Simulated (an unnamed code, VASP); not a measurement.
## CaSe in VASP and in the unnamed code

File INCAR:

```
  PREC = Accurate
  ENCUT = 520
  EDIFF = 1E-7
  ISMEAR = -1
  SIGMA = 0.02
  LREAL = False
  LASPH = True
  NELM = 150
  ALGO = Normal
  ISIF = 2
  LWAVE = False
  LCHARG = False
  MAGMOM = 0 0 0 0 0 0
  LORBIT = 11
  LSORBIT = True
  GGA_COMPAT = False
  LORBMOM = True
  GGA = PE
  NBANDS = 28
```

KPOINTS

```
regular mesh
0
Gamma
  8 8 8
```

The input POSCAR:

```
CaSe
1.0
    3.6347849047      0.0000000000      0.0000000000
    0.0000000000      3.6347849047      0.0000000000
    0.0000000000      0.0000000000      3.6347849047
Ca Se
1 1
Direct
    0.0000000000      0.0000000000      0.0000000000
    0.5000000000      0.5000000000      0.5000000000
```

Input for the unnamed code:

```yaml
crystal:
  lattice:
    - [3.6347849047, 0.0, 0.0]
    - [0.0, 3.6347849047, 0.0]
    - [0.0, 0.0, 3.6347849047]
  atoms:
    - { symbol: Ca, position: [0.0, 0.0, 0.0] }
    - { symbol: Se, position: [0.5, 0.5, 0.5] }
kpoints:
  mp_grid: { grid: [8, 8, 8] }
  band_path:
    path:
      - [0.0, 0.0, 0.0]
      - [0.0, 0.5, 0.0]
      - [0.5, 0.5, 0.0]
      - [0.5, 0.5, 0.5]
      - [0.0, 0.5, 0.5]
    npoints: 1
hamiltonian:
  xc: pbe
scf:
  occupations: { method: fermi_dirac, width: 0.02 }
  n_extra_bands: 8
magnetization:
  noncollinear: true
  spin_orbit: true
output:
  forces: true
  stress: true
  eigenvalues: true
```

Alike in both runs: task single point; functional PBE; k mesh 8 × 8 × 8; occupations fermi-dirac, width 0.02 eV; non-collinear spin, spin-orbit coupling.

```csv
,VASP,unnamed code
version,VASP 6.6.1,unnamed code
potentials or method,"VASP PAW PBE potentials, release 64 (Ca_sv, Se)","plane waves, PAW"
plane-wave cutoff (eV),520,420
valence electrons in the cell,16,26
```

```tsv
	VASP	unnamed code	unnamed code less VASP
pressure (GPa)	0.8	0.7	-0.17
```

VASP's potentials hold 16 valence electrons a cell and the unnamed code's 26, so a difference there can come from the potentials and not from the codes.

Run times:

|  | VASP | unnamed code |
| --- | --- | --- |
| wall time | not given | 6 s |
| run on | 1 core | 2 threads |
| processor | virtual AMD Turin | Arm Neoverse V2 |
| launch command | `mpirun -np 1 vasp_ncl > vasp.out` | `dft run input.yaml --threads 2 --pin off --max-ram 2211MiB --backend cpu --events-out ev --progress --plain --runs-dir out` |

Each time is that of a single run on a shared host, so it is rough. A run may also have computed things that aren't shown. The unnamed code was a development build. These times show the scale of the cost.
